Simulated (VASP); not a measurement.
Input of a VASP 6.6.1 run:

File INCAR:

```
PREC     = Accurate       # precision mode
ENCUT    = 520            # plane-wave cutoff, eV
EDIFF    = 1E-6           # SCF threshold, eV
ISMEAR   = 0              # smearing method
SIGMA    = 0.01           # smearing width, eV
LREAL    = Auto         
LASPH    = True           # aspherical terms in the spheres
NELM     = 120            # most SCF steps
ALGO     = Normal         # electronic algorithm
ISIF     = 2              # what is computed and relaxed
LWAVE    = False          # write WAVECAR
LCHARG   = False          # write CHGCAR
GGA      = PE             # functional
NELECT   = 210.0        
NBANDS   = 138            # bands
GGA_COMPAT= False        
ISYM     = -1
```

Contents of KPOINTS:

```
explicit points
1
Reciprocal
  0.25000000   0.25000000   0.25000000 1
```

POSCAR

```
Mg27HO26
1.0
    0.0000000000      6.3815718500      6.3815718500
    6.3815718500      0.0000000000      6.3815718500
    6.3815718500      6.3815718500      0.0000000000
Mg O H
27 26 1
Direct
    0.0002458755      0.0000560386     -0.0005821851
    0.0002420208      0.0000923006      0.3322733437
    0.0003016853      0.0001035329      0.6664175000
    0.0002706396      0.3329995319     -0.0006714837
    0.0007115505      0.3332666013      0.3325389842
    0.0002752750      0.3331955181      0.6662596411
    0.0002809319      0.6671702472     -0.0006348362
    0.0002647585      0.6669277692      0.3324925205
   -0.0001593973      0.6669263135      0.6661435970
    0.3331039642      0.0000817001     -0.0006708798
    0.3334496303      0.0005454444      0.3325194364
    0.3333280751      0.0000799263      0.6662730186
    0.3334255235      0.3332430612     -0.0001643671
    0.3334217683      0.3332315078      0.3325469203
    0.3258872106      0.3259984307      0.6733682933
    0.3333229177      0.6670147380     -0.0006333721
    0.3258785625      0.6741137011      0.3252875205
    0.3261224062      0.6743110382      0.6736136022
    0.6673934594      0.0000898983     -0.0006156875
    0.6671977621      0.0000609461      0.3324562641
    0.6671004625     -0.0003754451      0.6661857058
    0.6672404020      0.3331208190     -0.0006300543
    0.6744194338      0.3258749209      0.3251073532
    0.6746398290      0.3260769904      0.6734583101
    0.6671105901      0.6669192429     -0.0011225664
    0.6746493358      0.6741684124      0.3253261488
    0.6671231541      0.6669110501      0.6662099765
    0.1667001170      0.1665786498      0.1658473963
    0.1667356026      0.1665866058      0.4998728314
    0.1660197639      0.1658770247      0.8335432792
    0.1666920462      0.5006089704      0.1658520933
    0.1700703234      0.5000977289      0.4993280461
    0.1701001726      0.5000828357      0.8295222177
    0.1660381301      0.8342638217      0.1651505683
    0.1700959968      0.8302484914      0.4993593144
    0.1660449328      0.8343281543      0.8335576240
    0.5008242962      0.1665451071      0.1658592369
    0.5002706605      0.1699862180      0.4993350610
    0.5002849576      0.1699531256      0.8294999051
    0.5002539512      0.5000988982      0.1692046864
    0.5002684938      0.5000891724      0.8295017316
    0.5002603267      0.8302371508      0.1692089955
    0.5002768451      0.8302292699      0.4993546195
    0.4997408612      0.8336094863      0.8328409746
    0.8345285116      0.1658749886      0.1651325008
    0.8304438729      0.1699189345      0.4993692808
    0.8345355593      0.1658778578      0.8335675639
    0.8304389465      0.5000909173      0.1691806171
    0.8304525896      0.5001005430      0.4993723539
    0.8338512578      0.4995730885      0.8328562960
    0.8344942555      0.8342729522      0.1651809373
    0.8338160887      0.8336026217      0.4988057043
    0.8338450967      0.8335985646      0.8328543966
    0.5002288709      0.5002035603      0.4993017817
```

Potentials or basis: VASP PAW PBE potentials, release 64 (Mg, O, H).

Launch:

```sh
$ cat potpaw_PBE.64/Mg/POTCAR potpaw_PBE.64/O/POTCAR potpaw_PBE.64/H/POTCAR > POTCAR
$ mpirun -np 1 vasp_std > vasp.out
```

Problem. Predict the largest force.

Solution. 0.031 eV/Å.

Forces on the atoms (eV/Å):
```
Mg  -0.005 -0.003  0.003
Mg  -0.012 -0.011  0.000
Mg   0.013  0.012 -0.002
Mg  -0.010  0.000 -0.011
Mg  -0.007  0.006  0.006
Mg  -0.001  0.010 -0.012
Mg   0.011 -0.001  0.011
Mg   0.001 -0.013  0.014
Mg   0.008 -0.005 -0.007
Mg  -0.001 -0.002 -0.005
Mg  -0.002  0.001  0.004
Mg   0.006  0.002 -0.005
Mg  -0.001  0.005  0.003
Mg  -0.007 -0.002  0.002
Mg  -0.010  0.016 -0.023
Mg   0.005 -0.004  0.001
Mg  -0.012 -0.025  0.015
Mg   0.022  0.009  0.010
Mg   0.000  0.005  0.006
Mg  -0.006 -0.002  0.007
Mg   0.002 -0.001 -0.004
Mg  -0.004  0.004 -0.001
Mg  -0.024 -0.009 -0.010
Mg   0.010  0.025 -0.015
Mg   0.002 -0.005 -0.001
Mg   0.012 -0.014  0.023
Mg   0.006 -0.001  0.000
O    0.003  0.005  0.005
O   -0.003 -0.004  0.004
O    0.000  0.000  0.006
O   -0.005  0.006 -0.002
O    0.002  0.006  0.003
O   -0.004 -0.002  0.003
O    0.001  0.003 -0.001
O   -0.003  0.004 -0.002
O   -0.004  0.002 -0.001
O    0.004 -0.006 -0.004
O    0.005 -0.001  0.002
O    0.000 -0.006  0.003
O    0.003  0.005 -0.003
O   -0.004 -0.002  0.001
O    0.001  0.004 -0.004
O   -0.003  0.002 -0.005
O   -0.003  0.004  0.005
O    0.004 -0.003 -0.003
O    0.004 -0.005  0.003
O    0.001 -0.005  0.000
O    0.003  0.004 -0.004
O   -0.002 -0.004 -0.006
O    0.002 -0.006  0.001
O   -0.001  0.001 -0.002
O    0.005  0.005 -0.005
O   -0.004 -0.005 -0.004
H   -0.001  0.002 -0.001
```

Caveat: the cell carries a net charge on a neutralising background, which shifts energy and pressure.

Timing: the PBE single point behind this (54 atoms in its input) needed 4.5 min of wall time on one MPI rank of Intel Xeon 8259CL. The host was shared with other jobs, which can slow a run.
